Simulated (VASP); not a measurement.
# Mg2ZnTeS2 (P-3m1) in VASP: single point with PBE

Aim: the single point of Mg2ZnTeS2 with PBE.

All numbers are computed with VASP 6.6.1; they aren't measurements. Logs are shortened: lines on timing, memory, paths and dates and some standing lists are left out, and cuts for length are marked.

## Step 1: The cell of the first run

It takes space group P-3m1 (No. 164, trigonal). Conventional cell: a = 3.905 Å, b = 3.905 Å, c = 9.308 Å, α = 90.00°, β = 90.00°, γ = 120.00°. Within 3.7 Å of Mg (site symmetry 3m) lie 3 S at 2.67 Å and 3 Te at 2.90 Å and 3 Zn at 3.62 Å. Within 3.7 Å of Zn (site symmetry -3m) lie 6 S at 2.65 Å and 6 Mg at 3.62 Å. Within 4.0 Å of Te (site symmetry -3m) lie 6 Mg at 2.90 Å and 6 Te at 3.91 Å and 6 S at 3.96 Å. Within 3.6 Å of S (site symmetry 3m) lie 3 Zn at 2.65 Å and 3 Mg at 2.67 Å and 3 S at 3.58 Å.

The cell was generated, and may not be a known phase.

## Step 2: Single point, PBE

The input, INCAR:

```
SYSTEM = Mg2ZnTeS2
PREC = Accurate
ENCUT = 600
EDIFF = 1E-6
ISMEAR = 0
SIGMA = 0.15
LREAL = .FALSE.
LASPH = .TRUE.
NELM = 120
ALGO = Normal
ISIF = 2
LWAVE = .FALSE.
LCHARG = .FALSE.
GGA = PE
NBANDS = 26
GGA_COMPAT = .FALSE.
```

The input, KPOINTS:

```
regular mesh
0
G
  3 3 2
  0 0 0
```

The input, POSCAR:

```
Mg2ZnTeS2
1.0
    3.9053145058      0.0000000000      0.0000000000
   -1.9526572529      3.3821015718      0.0000000000
    0.0000000000      0.0000000000      9.3076563357
Mg Zn Te S
2 1 1 2
Direct
    0.3333333333      0.6666666667      0.1960950544
    0.6666666667      0.3333333333      0.8039049456
    0.0000000000      0.0000000000      0.5000000000
    0.0000000000      0.0000000000      0.0000000000
    0.3333333333      0.6666666667      0.6497193110
    0.6666666667      0.3333333333      0.3502806890
```

Potentials or basis: VASP PAW PBE potentials, release 64 (Mg, Zn, Te, S).

Started as:

```bash
> cat potpaw_PBE.64/Mg/POTCAR potpaw_PBE.64/Zn/POTCAR potpaw_PBE.64/Te/POTCAR potpaw_PBE.64/S/POTCAR > POTCAR
> mpirun -np 1 vasp_std > vasp.out
```

OUTCAR:

```text
SYSTEM = Mg2ZnTeS2
   PREC = Accurate
   ENCUT = 600
   EDIFF = 1E-6
   ISMEAR = 0
   LREAL = .FALSE.
   LASPH = .TRUE.
   NELM = 120
   ISIF = 2
   GGA = PE

 ion  position               nearest neighbor table
   1  0.333  0.667  0.196-   6 2.67   6 2.67   6 2.67   4 2.90   4 2.90   4 2.90
   2  0.667  0.333  0.804-   5 2.67   5 2.67   5 2.67   4 2.90   4 2.90   4 2.90
   3  0.000  0.000  0.500-   5 2.65   6 2.65   6 2.65   5 2.65   6 2.65   5 2.65
   4  0.000  0.000  0.000-   1 2.90   2 2.90   2 2.90   1 2.90   2 2.90   1 2.90
   5  0.333  0.667  0.650-   3 2.65   3 2.65   3 2.65   2 2.67   2 2.67   2 2.67
   6  0.667  0.333  0.350-   3 2.65   3 2.65   3 2.65   1 2.67   1 2.67   1 2.67

  LATTYP: Found a hexagonal cell.
 ALAT       =     3.9053145058
 C/A-ratio  =     2.3833307975

  Lattice vectors:

 A1 = (   3.9053145058,   0.0000000000,   0.0000000000)
 A2 = (  -1.9526572529,   3.3821015718,   0.0000000000)
 A3 = (   0.0000000000,   0.0000000000,   9.3076563357)

Analysis of symmetry for initial positions (statically):
=====================================================================
 Subroutine PRICEL returns:
 Original cell was already a primitive cell.

 Routine SETGRP: Setting up the symmetry group for a
 hexagonal supercell.

 Subroutine GETGRP returns: Found 12 space group operations
 (whereof 12 operations were pure point group operations)
 out of a pool of 24 trial point group operations.

The static configuration has the point symmetry D_3d.

Analysis of symmetry for dynamics (positions and initial velocities):
=====================================================================
 Subroutine PRICEL returns:
 Original cell was already a primitive cell.

 Routine SETGRP: Setting up the symmetry group for a
 hexagonal supercell.

 Subroutine GETGRP returns: Found 12 space group operations
 (whereof 12 operations were pure point group operations)
 out of a pool of 24 trial point group operations.

The dynamic configuration has the point symmetry D_3d.

 Subroutine INISYM returns: Found 12 space group operations
 (whereof 12 operations are pure point group operations),
 and found     1 'primitive' translations

----------------------------------------------------------------------------------------

                                     Primitive cell

  volume of cell :     122.9371

  direct lattice vectors                    reciprocal lattice vectors
     3.905314506  0.000000000  0.000000000     0.256061323  0.147837074  0.000000000
    -1.952657253  3.382101572  0.000000000     0.000000000  0.295674148  0.000000000
     0.000000000  0.000000000  9.307656336     0.000000000  0.000000000  0.107438432

  length of vectors
     3.905314506  3.905314506  9.307656336     0.295674148  0.295674148  0.107438432

  position of ions in fractional coordinates (direct lattice)
     0.333333333  0.666666667  0.196095054
     0.666666667  0.333333333  0.803904946
     0.000000000  0.000000000  0.500000000
     0.000000000  0.000000000  0.000000000
     0.333333333  0.666666667  0.649719311
     0.666666667  0.333333333  0.350280689

  ion indices of the primitive-cell ions
   primitive index   ion index
                 1           1
                 2           2
                 3           3
                 4           4
                 5           5
                 6           6

----------------------------------------------------------------------------------------

 KPOINTS: regular mesh

Automatic generation of k-mesh.
 Grid dimensions read from file:
 generate k-points for:    3    3    2

 Generating k-lattice:

  Cartesian coordinates                     Fractional coordinates (reciprocal lattice)
     0.085353774  0.049279025  0.000000000     0.333333333  0.000000000  0.000000000
     0.000000000  0.098558049  0.000000000     0.000000000  0.333333333  0.000000000
     0.000000000  0.000000000  0.053719216     0.000000000  0.000000000  0.500000000

  Length of vectors
     0.098558049  0.098558049  0.053719216

  Shift w.r.t. Gamma in fractional coordinates (k-lattice)
     0.000000000  0.000000000  0.000000000

 Subroutine IBZKPT returns following result:
 ===========================================

 Found      6 irreducible k-points:

 Following reciprocal coordinates:
            Coordinates               Weight
  0.000000  0.000000  0.000000      1.000000
  0.333333 -0.000000  0.000000      6.000000
  0.333333  0.333333  0.000000      2.000000
  0.000000  0.000000  0.500000      1.000000
  0.333333 -0.000000  0.500000      6.000000
  0.333333  0.333333  0.500000      2.000000
   k-points           NKPTS =      6   k-points in BZ     NKDIM =      6   number of bands    NBANDS=     26
   number of dos      NEDOS =    301   number of ions     NIONS =      6
   total plane-waves  NPLWV =  81920
   dimension x,y,z NGX =    32 NGY =   32 NGZ =   80
   dimension x,y,z NGXF=    64 NGYF=   64 NGZF=  160
   ions per type =               2   1   1   2
   NGX,Y,Z   is equivalent  to a cutoff of  13.62, 13.62, 14.29 a.u.
   NGXF,Y,Z  is equivalent  to a cutoff of  27.24, 27.24, 28.58 a.u.
 SYSTEM =  Mg2ZnTeS2
   PREC   = accura    normal or accurate (medium, high low for compatibility)
   ISTART =      0    job   : 0-new  1-cont  2-samecut
   ICHARG =      2    charge: 1-file 2-atom 10-const
   ISPIN  =      1    spin polarized calculation?
   LNONCOLLINEAR =      F non collinear calculations
   LSORBIT =      F    spin-orbit coupling
   LASPH  =      T    aspherical Exc in radial PAW
   ENCUT  =  600.0 eV  44.10 Ry    6.64 a.u.   7.80  7.80 18.59*2*pi/ulx,y,z
   NELM   =    120;   NELMIN=  2; NELMDL= -5     # of ELM steps
   EDIFF  = 0.1E-05   stopping-criterion for ELM
   LREAL  =      F    real-space projection
   EDIFFG = 0.1E-04   stopping-criterion for IOM
   NSW    =      0    number of steps for IOM
   IBRION =     -1    ionic relax: 0-MD 1-quasi-New 2-CG
   NFREE  =      0    steps in history (QN), initial steepest desc. (CG)
   ISIF   =      2    stress and relaxation
   ISYM   =      2    0-nonsym 1-usesym 2-fastsym
   POTIM  = 0.5000    time-step for ionic-motion
   TEBEG  =    0.0;   TEEND  =   0.0 temperature during run
   PSTRESS=    0.0 pullay stress
   NELECT =      34.0000    total number of electrons
   NUPDOWN=      -1.0000    fix difference up-down
   EMIN   =  10.00;   EMAX   =-10.00  energy-range for DOS
   EFERMI =   0.00;   METHOD = LEGACY
   ISMEAR =     0;   SIGMA  =   0.15  broadening in eV -4-tet -1-fermi 0-gaus
   EFERMI_NEDOS =   21; number of points for ismear=-14 and -15
   IALGO  =     38    algorithm
   IMIX   =      4    mixing-type and parameters
     AMIX     =   0.40;   BMIX     =  1.00
     AMIX_MAG =   1.60;   BMIX_MAG =  1.00
  volume/ion in A,a.u.               =      20.49       138.27
  Fermi-wavevector in a.u.,A,eV,Ry     =   1.066613  2.015606 15.478844  1.137663
  Thomas-Fermi vector in A             =   2.202203
   LORBIT       =      0    0 simple, 1 ext, 2 COOP (PROOUT), +10 PAW based schemes
   GGA     = PE    functional components
   LHFCALC =     F    Hartree Fock is set to
   AEXX    =    0.0000 exact exchange contribution
   IVDW    =     0    specifies the selected vdW correction
   LEPSILON=     F    determine dielectric tensor
   LRPA    =     F    only Hartree local field effects (RPA)
 non-spin polarized calculation
 Gauss-broadening in eV      SIGMA  =   0.15
  energy-cutoff  :      600.00
  volume of cell :      122.94
 maximum number of plane-waves:      4130
 NGX is ok and might be reduce to    32

 number of electron      34.0000012 magnetization

 Free energy of the ion-electron system (eV)
  ---------------------------------------------------
  ext. energy  EPLUGINS =         0.00000000
  ---------------------------------------------------
  free energy    TOTEN  =       -19.93530487 eV

  energy without entropy =      -19.91437153  energy(sigma->0) =      -19.92483820

 E-fermi :   5.2819     XC(G=0):  -9.6660

 val. band max:        5.1634164105   @ k =   0.0000   0.0000   0.0000
 cond. band min:       5.4335879924   @ k =   0.3333  -0.0000   0.0000
 fundamental gap:      0.2701715819
 Fermi energy:         5.2818740368

 k-point     1 :       0.0000    0.0000    0.0000
  band No.  band energies     occupation
      1      -8.9259      2.00000
      2      -8.0469      2.00000
      3      -6.6155      2.00000
      4      -2.6288      2.00000
      5      -2.6288      2.00000
      6      -2.5901      2.00000
[... 18 lines left out ...]
     25      10.4649      0.00000
     26      11.3663      0.00000

 k-point     2 :       0.3333   -0.0000    0.0000
  band No.  band energies     occupation
      1      -8.2609      2.00000
      2      -7.7805      2.00000
      3      -5.8225      2.00000
      4      -2.5999      2.00000
      5      -2.5751      2.00000
      6      -2.4983      2.00000
[... 18 lines left out ...]
     25      11.0138      0.00000
     26      11.0231      0.00000

 k-point     3 :       0.3333    0.3333    0.0000
  band No.  band energies     occupation
      1      -7.7414      2.00000
      2      -7.7414      2.00000
      3      -5.2829      2.00000
      4      -2.5587      2.00000
      5      -2.5587      2.00000
      6      -2.4509      2.00000
[... 18 lines left out ...]
     25      11.7062      0.00000
     26      11.7062      0.00000

 k-point     4 :       0.0000    0.0000    0.5000
  band No.  band energies     occupation
      1      -8.8924      2.00000
      2      -8.1361      2.00000
      3      -6.5198      2.00000
      4      -2.6288      2.00000
      5      -2.6288      2.00000
      6      -2.6284      2.00000
[... 18 lines left out ...]
     25      11.3106      0.00000
     26      11.3116      0.00000

 k-point     5 :       0.3333   -0.0000    0.5000
  band No.  band energies     occupation
      1      -8.2456      2.00000
      2      -7.8043      2.00000
      3      -5.8106      2.00000
      4      -2.6000      2.00000
      5      -2.5692      2.00000
      6      -2.5066      2.00000
[... 18 lines left out ...]
     25      11.1884      0.00000
     26      11.6729      0.00000

 k-point     6 :       0.3333    0.3333    0.5000
  band No.  band energies     occupation
      1      -7.7413      2.00000
      2      -7.7413      2.00000
      3      -5.2808      2.00000
      4      -2.5577      2.00000
      5      -2.5577      2.00000
      6      -2.4565      2.00000
[... 18 lines left out ...]
     25      11.4722      0.00000
     26      11.5067      0.00000

------------------------ aborting loop because EDIFF is reached ----------------------------------------

  FORCE on cell =-STRESS in cart. coord.  units (eV):
  Direction    XX          YY          ZZ          XY          YZ          ZX
  --------------------------------------------------------------------------------------
  -------------------------------------------------------------------------------------
  Total       -0.0673632     -0.0673632      0.0071058      0.0000000      0.0000000      0.0000000
  in kB       -0.8779104     -0.8779104      0.0926060      0.0000000      0.0000000      0.0000000
  external PRESSURE =      -0.5544049 kB  Pullay stress =       0.0000000 kB

 VOLUME and BASIS-vectors are now :
 -----------------------------------------------------------------------------
  energy-cutoff  :      600.00
  volume of cell :      122.94
      direct lattice vectors                 reciprocal lattice vectors
     3.905314506  0.000000000  0.000000000     0.256061323  0.147837074  0.000000000
    -1.952657253  3.382101572  0.000000000     0.000000000  0.295674148  0.000000000
     0.000000000  0.000000000  9.307656336     0.000000000  0.000000000  0.107438432

 POSITION                                       TOTAL-FORCE (eV/Angst)
 -----------------------------------------------------------------------------------
     -0.00000      2.25473      1.82519        -0.000000      0.000000      0.036694
      1.95266      1.12737      7.48247        -0.000000      0.000000     -0.036694
      0.00000      0.00000      4.65383        -0.000000      0.000000      0.000000
      0.00000      0.00000      0.00000        -0.000000      0.000000      0.000000
     -0.00000      2.25473      6.04736         0.000000      0.000000      0.034624
      1.95266      1.12737      3.26029        -0.000000      0.000000     -0.034624
 -----------------------------------------------------------------------------------
    total drift:                                0.000000     -0.000000     -0.000000

  FREE ENERGIE OF THE ION-ELECTRON SYSTEM (eV)
  ---------------------------------------------------
  free  energy   TOTEN  =       -19.9353048687 eV

  energy  without entropy=      -19.9143715308  energy(sigma->0) =      -19.92483820
```

Run time: 38 s. Hardware: 1 thread of Intel Xeon 8481C, shared host; peak memory 0.29 GiB.

Results:

```yaml
Free_energy: -19.9353 eV
Pressure: -0.1 GPa
Largest_force: 0.037 eV/Å
Band_gap_on_the_k_mesh: 0.27 eV (least direct gap 0.30 eV)
```

Forces on the atoms (eV/Å):
```
Mg   0.000  0.000  0.037
Mg   0.000  0.000 -0.037
Zn   0.000  0.000  0.000
Te   0.000  0.000  0.000
S    0.000  0.000  0.035
S    0.000  0.000 -0.035
```

Caveat: the k points lie up to 0.62 Å⁻¹ apart; semilocal functionals underestimate gaps, and a narrow one can read as zero; spin-orbit coupling is left out, which moves the levels of the heavy elements. A k mesh can miss the band edges.
